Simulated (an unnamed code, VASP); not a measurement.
Two plane-wave programs on Ir

```
Ir
1.0
    -3.83940    3.83940    0.00000
    -3.83940    0.00000    3.83940
     0.00000    3.83940    3.83940
Ir
8
Direct
  0.92747 0.00000 0.00000
  0.50000 0.00000 0.00000
  0.00000 0.50000 0.00000
  0.00000 0.00000 0.50000
  0.50000 0.50000 0.00000
  0.50000 0.00000 0.50000
  0.00000 0.50000 0.50000
  0.50000 0.50000 0.50000
```

Alike in both runs: task single point; functional PBEsol; k mesh 12 × 12 × 12; occupations gaussian, width 0.15 eV; no spin polarisation.

|  | VASP | unnamed code |
| --- | --- | --- |
| version | VASP 6.6.1 | unnamed code |
| potentials or method | VASP PAW PBE potentials, release 64 (Ir) | scalar-relativistic, plane waves, PAW |
| plane-wave cutoff (eV) | 520 | 420 |
| valence electrons in the cell | 72 | 136 |

The unnamed code gave:

| Property | Result |
| --- | --- |
| gap on the k mesh at the Fermi level (eV) | none |
| pressure (GPa) | 5.4 |
| traceless stress, the component that is largest in VASP (GPa) | -6.79 |
| rms of the force components (eV/Å) | 1.962 |

Problem. Which values does VASP return?

Solution. gap on the k mesh at the Fermi level (eV): none; pressure (GPa): 6.4; traceless stress, the component that is largest in VASP (GPa): -6.77; rms of the force components (eV/Å): 1.986.

VASP's potentials were made for PBE, not for PBEsol. Atom by atom the forces differ by 0.027 eV/Å (rms over components). A gap of «none» marks a metal or a gap that the smearing closes. With one functional, cell and mesh, what is left measures potentials, basis and numerics. VASP's potentials hold 72 valence electrons a cell and the unnamed code's 136, so a difference there can come from the potentials and not from the codes.

Neither program's run includes spin-orbit coupling.

Cost of the runs:

- unnamed code: 68 s of wall time on 2 threads of an AMD EPYC 7R43 (Zen 3), started by `dft run input.yaml --threads 2 --pin off --max-ram 5120MiB --backend cpu --events-out ev --progress --plain --runs-dir out`.

Each run was timed once on a shared host, so it is rough. A run may also have computed things that aren't shown. The unnamed code was a development build. These times show the scale of the cost.
